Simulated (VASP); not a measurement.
# BP (Imm2) in VASP: single point with PBEsol

Aim: the single point of BP with PBEsol.

Program: VASP 6.6.1. These are calculated values, not measurements. Logs are shortened: lines on timing, memory, paths and dates and some standing lists are left out, and cuts for length are marked.

## Step 1: The cell of the first run

The structure is orthorhombic, space group Imm2 (No. 44). Conventional cell: a = 3.036 Å, b = 3.356 Å, c = 4.520 Å, α = 90.00°, β = 90.00°, γ = 90.00°. B (site symmetry mm2) has 4 P at 1.92 to 2.00 Å within 2.5 Å. P (site symmetry mm2) has 4 B at 1.92 to 2.00 Å within 2.5 Å.

## Step 2: Single point, PBEsol (engineering shear strain xz -0.1000, normal strain along z +0.0000)

File INCAR:

```
SYSTEM = BP
PREC = Accurate ; ENCUT = 500
EDIFF = 1E-6 ; ISMEAR = 0
SIGMA = 0.05 ; LREAL = .FALSE.
LASPH = .TRUE. ; NELM = 120
ALGO = Normal ; ISIF = 2
LWAVE = .FALSE. ; LCHARG = .TRUE.
GGA = PS ; LELF = .TRUE.
LVHAR = .TRUE. ; NBANDS = 11
GGA_COMPAT = .FALSE.
```

File KPOINTS:

```
Automatic mesh
0
G
  10 10 10
  0 0 0
```

File POSCAR:

```
BP
1.0
   -0.1129988856      2.2599777129      2.2599777129
    2.2599777129     -0.1129988856      2.2599777129
    2.1469788273      2.1469788273      0.0000000000
B P
1 1
Direct
    0.0046817586      0.0046817586     -0.0046817586
    0.7453182414      0.7453182414      0.7546817586
```

Potentials or basis: VASP PAW PBE potentials, release 64 (B, P).

On the command line:

```console
cat potpaw_PBE.64/B/POTCAR potpaw_PBE.64/P/POTCAR > POTCAR
mpirun -np 1 vasp_std > vasp.out
```

OUTCAR:

```text
SYSTEM = BP
   PREC = Accurate
   ENCUT = 500
   EDIFF = 1E-6
   ISMEAR = 0
   LREAL = .FALSE.
   LASPH = .TRUE.
   NELM = 120
   ISIF = 2
   GGA = PS

 ion  position               nearest neighbor table
   1  0.005  0.005  0.995-   2 1.92   2 1.92   2 2.00   2 2.00
   2  0.745  0.745  0.755-   1 1.92   1 1.92   1 2.00   1 2.00

  LATTYP: Found a body centered orthorhombic cell.
 ALAT       =     3.0362865757
 B/A-ratio  =     1.1052631579
 C/A-ratio  =     1.4886458551

  Lattice vectors:

 A1 = (   0.1129988856,  -2.2599777129,  -2.2599777129)
 A2 = (  -0.1129988856,   2.2599777129,  -2.2599777129)
 A3 = (   2.2599777129,  -0.1129988856,   2.2599777129)

Analysis of symmetry for initial positions (statically):
=====================================================================
 Subroutine PRICEL returns:
 Original cell was already a primitive cell.

 Routine SETGRP: Setting up the symmetry group for a
 body centered orthorhombic supercell.

 Subroutine GETGRP returns: Found  4 space group operations
 (whereof  4 operations were pure point group operations)
 out of a pool of  8 trial point group operations.

The static configuration has the point symmetry C_2v.

Analysis of symmetry for dynamics (positions and initial velocities):
=====================================================================
 Subroutine PRICEL returns:
 Original cell was already a primitive cell.

 Routine SETGRP: Setting up the symmetry group for a
 body centered orthorhombic supercell.

 Subroutine GETGRP returns: Found  4 space group operations
 (whereof  4 operations were pure point group operations)
 out of a pool of  8 trial point group operations.

The dynamic configuration has the point symmetry C_2v.

 Subroutine INISYM returns: Found  4 space group operations
 (whereof  4 operations are pure point group operations),
 and found     1 'primitive' translations

----------------------------------------------------------------------------------------

                                     Primitive cell

  volume of cell :      23.0280

  direct lattice vectors                    reciprocal lattice vectors
    -0.112998886  2.259977713  2.259977713    -0.210705828  0.210705828  0.221241120
     2.259977713 -0.112998886  2.259977713     0.210705828 -0.210705828  0.221241120
     2.146978827  2.146978827  0.000000000     0.232885389  0.232885389 -0.221241120

  length of vectors
     3.198088065  3.198088065  3.036286576     0.371135454  0.371135454  0.396760434

  position of ions in fractional coordinates (direct lattice)
     0.004681759  0.004681759  0.995318241
     0.745318241  0.745318241  0.754681759

  ion indices of the primitive-cell ions
   primitive index   ion index
                 1           1
                 2           2

----------------------------------------------------------------------------------------

 KPOINTS: Automatic mesh

Automatic generation of k-mesh.
 Grid dimensions read from file:
 generate k-points for:   10   10   10

 Generating k-lattice:

  Cartesian coordinates                     Fractional coordinates (reciprocal lattice)
    -0.021070583  0.021070583  0.022124112     0.100000000  0.000000000  0.000000000
     0.021070583 -0.021070583  0.022124112     0.000000000  0.100000000  0.000000000
     0.023288539  0.023288539 -0.022124112     0.000000000  0.000000000  0.100000000

  Length of vectors
     0.037113545  0.037113545  0.039676043

  Shift w.r.t. Gamma in fractional coordinates (k-lattice)
     0.000000000  0.000000000  0.000000000

 Subroutine IBZKPT returns following result:
 ===========================================

 Found    171 irreducible k-points:

 Following reciprocal coordinates:
            Coordinates               Weight
  0.000000  0.000000  0.000000      1.000000
  0.100000 -0.000000  0.000000      4.000000
  0.200000 -0.000000  0.000000      4.000000
  0.300000 -0.000000  0.000000      4.000000
  0.400000  0.000000  0.000000      4.000000
  0.500000 -0.000000  0.000000      2.000000
[... 16 lines left out ...]
  0.300000  0.300000  0.000000      2.000000
  0.400000  0.300000  0.000000      4.000000
 [... further k-points ...]
   k-points           NKPTS =    171   k-points in BZ     NKDIM =    171   number of bands    NBANDS=     11
   number of dos      NEDOS =    301   number of ions     NIONS =      2
   total plane-waves  NPLWV =  13824
   dimension x,y,z NGX =    24 NGY =   24 NGZ =   24
   dimension x,y,z NGXF=    48 NGYF=   48 NGZF=   48
   ions per type =               1   1
   NGX,Y,Z   is equivalent  to a cutoff of  12.48, 12.48, 13.14 a.u.
   NGXF,Y,Z  is equivalent  to a cutoff of  24.95, 24.95, 26.28 a.u.
 SYSTEM =  BP
   PREC   = accura    normal or accurate (medium, high low for compatibility)
   ISTART =      0    job   : 0-new  1-cont  2-samecut
   ICHARG =      2    charge: 1-file 2-atom 10-const
   ISPIN  =      1    spin polarized calculation?
   LNONCOLLINEAR =      F non collinear calculations
   LSORBIT =      F    spin-orbit coupling
   LASPH  =      T    aspherical Exc in radial PAW
   ENCUT  =  500.0 eV  36.75 Ry    6.06 a.u.   5.83  5.83  5.54*2*pi/ulx,y,z
   NELM   =    120;   NELMIN=  2; NELMDL= -5     # of ELM steps
   EDIFF  = 0.1E-05   stopping-criterion for ELM
   LREAL  =      F    real-space projection
   EDIFFG = 0.1E-04   stopping-criterion for IOM
   NSW    =      0    number of steps for IOM
   IBRION =     -1    ionic relax: 0-MD 1-quasi-New 2-CG
   NFREE  =      0    steps in history (QN), initial steepest desc. (CG)
   ISIF   =      2    stress and relaxation
   ISYM   =      2    0-nonsym 1-usesym 2-fastsym
   POTIM  = 0.5000    time-step for ionic-motion
   TEBEG  =    0.0;   TEEND  =   0.0 temperature during run
   PSTRESS=    0.0 pullay stress
   NELECT =       8.0000    total number of electrons
   NUPDOWN=      -1.0000    fix difference up-down
   EMIN   =  10.00;   EMAX   =-10.00  energy-range for DOS
   EFERMI =   0.00;   METHOD = LEGACY
   ISMEAR =     0;   SIGMA  =   0.05  broadening in eV -4-tet -1-fermi 0-gaus
   EFERMI_NEDOS =   21; number of points for ismear=-14 and -15
   IALGO  =     38    algorithm
   IMIX   =      4    mixing-type and parameters
     AMIX     =   0.40;   BMIX     =  1.00
     AMIX_MAG =   1.60;   BMIX_MAG =  1.00
  volume/ion in A,a.u.               =      11.51        77.70
  Fermi-wavevector in a.u.,A,eV,Ry     =   1.150853  2.174796 18.020396  1.324462
  Thomas-Fermi vector in A             =   2.287514
   LORBIT       =      0    0 simple, 1 ext, 2 COOP (PROOUT), +10 PAW based schemes
   GGA     = PS    functional components
   LHFCALC =     F    Hartree Fock is set to
   AEXX    =    0.0000 exact exchange contribution
   IVDW    =     0    specifies the selected vdW correction
   LEPSILON=     F    determine dielectric tensor
   LRPA    =     F    only Hartree local field effects (RPA)
 non-spin polarized calculation
 Gauss-broadening in eV      SIGMA  =   0.05
  energy-cutoff  :      500.00
  volume of cell :       23.03
 maximum number of plane-waves:       616
   NGX = 11   NGY = 11   NGZ = 11

 number of electron       8.0000000 magnetization

 Free energy of the ion-electron system (eV)
  ---------------------------------------------------
  ext. energy  EPLUGINS =         0.00000000
  ---------------------------------------------------
  free energy    TOTEN  =       -13.53710899 eV

  energy without entropy =      -13.53710718  energy(sigma->0) =      -13.53710808

 E-fermi :   7.9806     XC(G=0): -11.1102

 val. band max:        7.8852893609   @ k =   0.5000   0.5000   0.0000
 cond. band min:       8.0904426489   @ k =   0.5000   0.5000   0.1000
 fundamental gap:      0.2051532880
 Fermi energy:         7.9806461078

 k-point     1 :       0.0000    0.0000    0.0000
  band No.  band energies     occupation
      1      -8.0605      2.00000
      2       7.1611      2.00000
      3       7.4515      2.00000
      4       8.1158      0.00013
      5      10.1813      0.00000
      6      10.5862      0.00000
      7      11.8414      0.00000
      8      15.5593      0.00000
      9      19.1036      0.00000
     10      19.6961      0.00000
     11      19.9168      0.00000

 k-point     2 :       0.1000   -0.0000    0.0000
  band No.  band energies     occupation
      1      -7.8919      2.00000
      2       5.7908      2.00000
      3       7.1181      2.00000
      4       7.8497      1.99979
      5      10.7152      0.00000
      6      11.3849      0.00000
      7      12.1800      0.00000
      8      15.8642      0.00000
      9      18.8825      0.00000
     10      19.4517      0.00000
     11      19.6709      0.00000

 k-point     3 :       0.2000   -0.0000    0.0000
  band No.  band energies     occupation
      1      -7.3936      2.00000
      2       3.4200      2.00000
      3       6.6770      2.00000
      4       7.3178      2.00000
      5      11.3847      0.00000
      6      12.2295      0.00000
      7      12.7744      0.00000
      8      16.7114      0.00000
      9      18.2374      0.00000
     10      19.1344      0.00000
     11      20.6102      0.00000
[... 267 lines left out ...]
 k-point    23 :       0.3000    0.3000    0.0000
  band No.  band energies     occupation
      1      -5.9273      2.00000
      2       2.6299      2.00000
      3       3.5446      2.00000
      4       5.1804      2.00000
      5       8.7679      0.00000
      6      11.7318      0.00000
      7      16.4873      0.00000
      8      16.6215      0.00000
      9      20.5561      0.00000
     10      22.1904      0.00000
     11      24.3150      0.00000

 k-point    24 :       0.4000    0.3000    0.0000
  band No.  band energies     occupation
      1      -5.1170      2.00000
      2       1.1223      2.00000
      3       3.0254      2.00000
      4       4.8887      2.00000
      5       9.1285      0.00000
      6      11.1770      0.00000
      7      17.1830      0.00000
      8      17.2743      0.00000
      9      21.5838      0.00000
     10      23.1288      0.00000
     11      24.9018      0.00000

 [... further k-points ...]

------------------------ aborting loop because EDIFF is reached ----------------------------------------

  FORCE on cell =-STRESS in cart. coord.  units (eV):
  Direction    XX          YY          ZZ          XY          YZ          ZX
  --------------------------------------------------------------------------------------
  -------------------------------------------------------------------------------------
  Total        0.2816593      0.2816593     -0.0295777      2.7034342      0.0000000      0.0000000
  in kB       19.5965358     19.5965358     -2.0578803    188.0922974      0.0000000      0.0000000
  external PRESSURE =      12.3783971 kB  Pullay stress =       0.0000000 kB

 VOLUME and BASIS-vectors are now :
 -----------------------------------------------------------------------------
  energy-cutoff  :      500.00
  volume of cell :       23.03
      direct lattice vectors                 reciprocal lattice vectors
    -0.112998886  2.259977713  2.259977713    -0.210705828  0.210705828  0.221241120
     2.259977713 -0.112998886  2.259977713     0.210705828 -0.210705828  0.221241120
     2.146978827  2.146978827  0.000000000     0.232885389  0.232885389 -0.221241120

 POSITION                                       TOTAL-FORCE (eV/Angst)
 -----------------------------------------------------------------------------------
      2.14698      2.14698      0.02116         0.000000      0.000000      0.011071
      3.22047      3.22047      3.36881        -0.000000     -0.000000     -0.011071
 -----------------------------------------------------------------------------------
    total drift:                                0.000000      0.000000     -0.000043

  FREE ENERGIE OF THE ION-ELECTRON SYSTEM (eV)
  ---------------------------------------------------
  free  energy   TOTEN  =       -13.5371089851 eV

  energy  without entropy=      -13.5371071791  energy(sigma->0) =      -13.53710808
```

It took 43 s on 1 thread of Intel Xeon 8259CL, shared host; peak memory 0.16 GiB.

Results:

| Property | Result |
| --- | --- |
| Free energy | -13.5371 eV |
| Pressure | 1.2 GPa |
| Largest force | 0.011 eV/Å |
| Band gap on the k mesh | zero (bands 4 and 5 overlap by 0.23 eV) |

Forces in eV/Å, atoms in the order of the input:
```
B    0.000  0.000  0.011
P    0.000  0.000 -0.011
```

Stress tensor (GPa, compression positive):
```
 1.96 18.81  0.00
18.81  1.96  0.00
 0.00  0.00 -0.21
```

Caveat: the cell differs from its parent crystal (engineering shear strain xz -0.1000, normal strain along z +0.0000); semilocal functionals underestimate gaps, and a narrow one can read as zero; the PAW data sets were made with another functional, which shifts forces and pressure a little.

The gap in the log of VASP goes by the Fermi energy; the results here count the filled bands.